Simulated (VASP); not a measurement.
A run of VASP 6.6.1:

INCAR

```
SYSTEM = GaSb
PREC     = Accurate       ! precision mode
ENCUT    = 500            ! plane-wave cutoff, eV
EDIFF    = 1E-6           ! SCF threshold, eV
ISMEAR   = 0              ! smearing method
SIGMA    = 0.1            ! smearing width, eV
LREAL    = .False.        ! projectors in reciprocal space
LASPH    = .True.         ! aspherical terms in the spheres
NELM     = 120            ! most SCF steps
ALGO     = Normal         ! electronic algorithm
ISIF     = 2              ! what is computed and relaxed
LWAVE    = .False.        ! write WAVECAR
LCHARG   = .True.         ! write CHGCAR
GGA      = CA             ! functional
LELF     = .True.         ! ELF
LVHAR    = .True.       
NBANDS   = 16             ! bands
GGA_COMPAT= .False.
```

File KPOINTS:

```
Automatic mesh
0
Gamma
  12 12 12
  0 0 0
```

File POSCAR:

```
GaSb
1.0
    0.0000000000      3.0243850670      3.0243850670
    3.0243850670      0.0000000000      3.0243850670
    3.0243850670      3.0243850670      0.0000000000
Ga Sb
1 1
Direct
    0.0000000000      0.0000000000      0.0000000000
    0.2500000000      0.2500000000      0.2500000000
```

Potentials or basis: VASP PAW LDA potentials, release 64 (Ga_d, Sb).

The run is started by

```bash
$ cat potpaw_LDA.64/Ga_d/POTCAR potpaw_LDA.64/Sb/POTCAR > POTCAR
$ mpirun -np 1 vasp_std > vasp.out
```

Hardware: 1 thread of Intel Xeon 8481C (shared host).

Estimate the wall time of this run.

Wall time 25 s on 1 thread of Intel Xeon 8481C, with other jobs on the host, peak memory 0.2 GiB. Counts: scf iterations 12, k points 72.
